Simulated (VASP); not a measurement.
Runs of VASP 6.6.1 on Li2O. The structure is that of space group Fm-3m (No. 225), or close to it. The cells are those of the table. 

```csv
task,cell,k mesh,smearing,gap on the mesh (eV),pressure (GPa)
single point,"a = 3.245 Å, angles 60.0°, 3 atoms",6 × 6 × 6,gaussian 0.1 eV,4.86,-0.4
relaxation of cell and atoms,"relaxed from a = 3.976 Å, angles 60.0°, 3 atoms",6 × 6 × 6,gaussian 0.1 eV,(a),-0.8
relaxation of cell and atoms,"relaxed from a = 3.245 Å, angles 60.0°, 3 atoms",8 × 8 × 8,gaussian 0.02 eV,4.87,-0.2
single point,"a = 3.976 Å, angles 60.0°, 3 atoms",6 × 6 × 6,gaussian 0.1 eV,1.99,-15.8
single point,"a = 3.239 Å, angles 60.0°, 3 atoms",8 × 8 × 8,gaussian 0.02 eV,4.87,(b)
```

Alike in all rows: level PBEsol; potentials or basis VASP PAW PBE potentials, release 64 (Li_sv, O); no spin polarisation; cutoff (eV) 750.

Problem. Estimate the missing entries.

Solution. (a) 4.85; (b) 0.1.

Caveats: the PAW data sets were made with another functional, which shifts forces and pressure a little; the cell stands under tension (at least some runs).

A k mesh can miss the band edges.

Wall times with 3 atoms in the input: PBEsol single point (3 runs), 8.1 to 16 s each; PBEsol cell relaxation (2 runs), 16 to 58 s each. They ran on one MPI rank of AMD EPYC 7R13 (Zen 3). Launch command: `mpirun -np 1 vasp_std > vasp.out`. This isn't a like-for-like benchmark. The hosts were shared with other jobs.
